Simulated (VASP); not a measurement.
Wanted: the native input for a VASP 6.6.1 run.

* Task: single point
* Functional: PBE
* Dispersion: D3(BJ)
* Potentials or basis: VASP PAW PBE potentials, release 64 (Cd, Te)
* Cutoff: 400 eV
* k mesh: 6 × 6 × 1
* Occupations: gaussian, width 0.05 eV
* Spin: no spin polarisation
* Dipole correction: yes
* Further INCAR settings: ALGO = Normal; EDIFF = 1e-06; NBANDS = 26; NELMDL = -8

The structure of CdTe lies in POSCAR:

```
CdTe
1.0
    4.6795456518      0.0000000000      0.0000000000
   -2.3397728259      4.0526054126      0.0000000000
    0.0000000000      0.0000000000     18.5599104577
Cd Te
2 2
Direct
    0.3333333333      0.6666666667      0.2710118263
    0.2222222222      1.1111111111      0.5043079534
    0.6666666667      0.3333333333      0.2424580663
    0.5555555556      0.7777777778      0.4757541934
```

This cell differs from its parent crystal: layers slid over each other.

One way to write it, as run:

INCAR

```
SYSTEM = CdTe
PREC     = Accurate       ! precision mode
ENCUT    = 400            ! plane-wave cutoff, eV
EDIFF    = 1E-6           ! SCF threshold, eV
ISMEAR   = 0              ! smearing method
SIGMA    = 0.05           ! smearing width, eV
LREAL    = .FALSE.        ! projectors in reciprocal space
LASPH    = .TRUE.         ! aspherical terms in the spheres
NELM     = 120            ! most SCF steps
ALGO     = Normal         ! electronic algorithm
ISIF     = 2              ! what is computed and relaxed
LWAVE    = .FALSE.        ! write WAVECAR
LCHARG   = .TRUE.         ! write CHGCAR
LDIPOL   = .TRUE.       
IDIPOL   = 3            
DIPOL    = 0.5 0.5 0.373
GGA      = PE             ! functional
IVDW     = 12             ! dispersion correction
LELF     = .TRUE.         ! ELF
LVHAR    = .TRUE.       
LVACPOTAV= .TRUE.       
NBANDS   = 26             ! bands
GGA_COMPAT= .FALSE.      
NELMDL   = -8
```

KPOINTS

```
regular mesh
0
G
  6 6 1
  0 0 0
```

Potentials or basis: VASP PAW PBE potentials, release 64 (Cd, Te).

The run is started by

```bash
$ cat potpaw_PBE.64/Cd/POTCAR potpaw_PBE.64/Te/POTCAR > POTCAR
$ mpirun -np 1 vasp_std > vasp.out
```

It gave:

The largest force is 0.196 eV/Å. The band gap on the k mesh is 0.39 eV and the dispersion energy per atom is -0.208 eV.

Caveat: the cell differs from its parent crystal (layers slid over each other); semilocal functionals underestimate gaps, and a narrow one can read as zero; spin-orbit coupling is left out, which moves the levels of the heavy elements.

Run time: 2 min on 1 thread of Intel Xeon 8481C, with other jobs on the host, peak memory 0.39 GiB.
